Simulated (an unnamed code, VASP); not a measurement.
AlNi2: VASP beside the unnamed code

File INCAR:

```
PREC     = Accurate       # precision mode
ENCUT    = 540            # plane-wave cutoff, eV
EDIFF    = 1E-6           # SCF threshold, eV
ISMEAR   = 0              # smearing method
SIGMA    = 0.1            # smearing width, eV
LREAL    = False          # projectors in reciprocal space
LASPH    = True           # aspherical terms in the spheres
NELM     = 300            # most SCF steps
ALGO     = All            # electronic algorithm
ISIF     = 2              # what is computed and relaxed
LWAVE    = False          # write WAVECAR
LCHARG   = False          # write CHGCAR
GGA      = PS             # functional
NBANDS   = 32             # bands
GGA_COMPAT= False        
ISEARCH  = 1            
KPAR     = 4
```

Contents of KPOINTS:

```
regular mesh
0
Gamma
  3 3 2
```

Contents of POSCAR:

```
AlNi2
1.0
    7.5097803272      0.0000000000      0.0000000000
   -3.7548901636      6.5036605402      0.0000000000
    0.0000000000      0.0000000000      9.2677097077
Al Ni
2 4
Direct
    0.3333333333      0.6666666667      0.1898740600
    0.6666666667      0.3333333333      0.8101259400
    0.3333333333      0.6666666667      0.6851100400
    0.6666666667      0.3333333333      0.3148899600
    0.0000000000      0.0000000000      0.5000000000
    0.0000000000      0.0000000000      0.0000000000
```

Input for the unnamed code:

```yaml
crystal:
  lattice:
    - [7.5097803272, 0.0, 0.0]
    - [-3.7548901636, 6.5036605402, 0.0]
    - [0.0, 0.0, 9.2677097077]
  atoms:
    - { symbol: Al, position: [0.3333333333, 0.6666666667, 0.18987406] }
    - { symbol: Al, position: [0.6666666667, 0.3333333333, 0.81012594] }
    - { symbol: Ni, position: [0.3333333333, 0.6666666667, 0.68511004] }
    - { symbol: Ni, position: [0.6666666667, 0.3333333333, 0.31488996] }
    - { symbol: Ni, position: [0.0, 0.0, 0.5] }
    - { symbol: Ni, position: [0.0, 0.0, 0.0] }
basis:
  ecutwfc: 420
kpoints:
  mp_grid: { grid: [3, 3, 2] }
hamiltonian:
  xc: pbesol
scf:
  occupations: { method: gaussian, width: 0.1 }
  max_iter: 73
output:
  forces: true
  stress: true
  eigenvalues: true
```

Alike in both runs: task single point; functional PBEsol; k mesh 3 × 3 × 2; occupations gaussian, width 0.1 eV; no spin polarisation.

|  | VASP | unnamed code |
| --- | --- | --- |
| version | VASP 6.6.1 | unnamed code |
| potentials or method | VASP PAW PBE potentials, release 64 (Al, Ni) | scalar-relativistic, plane waves, PAW |
| plane-wave cutoff (eV) | 540 | 420 |
| valence electrons in the cell | 46 | 78 |

The unnamed code gave:

```
gap on the k mesh at the Fermi level (eV)                     : none
pressure (GPa)                                                : -2.8
traceless stress, the component that is largest in VASP (GPa) : 0.14
rms of the force components (eV/Å)                            : 0.028
```

Task: Which values does VASP return?

Result: gap on the k mesh at the Fermi level (eV): none; pressure (GPa): -2.8; traceless stress, the component that is largest in VASP (GPa): 0.15; rms of the force components (eV/Å): 0.028.

VASP's potentials were made for PBE, not for PBEsol. Atom by atom the forces differ by 0.001 eV/Å (rms over components). A gap of «none» marks a metal or a gap that the smearing closes. VASP's potentials hold 46 valence electrons a cell and the unnamed code's 78, so a difference there can come from the potentials and not from the codes.

Run times:

- unnamed code: 29 s of wall time on 1 thread of an Arm Neoverse N1, started by `dft run input.yaml --threads 1 --pin off --max-ram 2560MiB --backend cpu --events-out ev --progress --plain --runs-dir out`.

Each run was timed once on a host shared with other jobs, which can slow it. A time includes anything else that the run computed. The unnamed code was a development build.
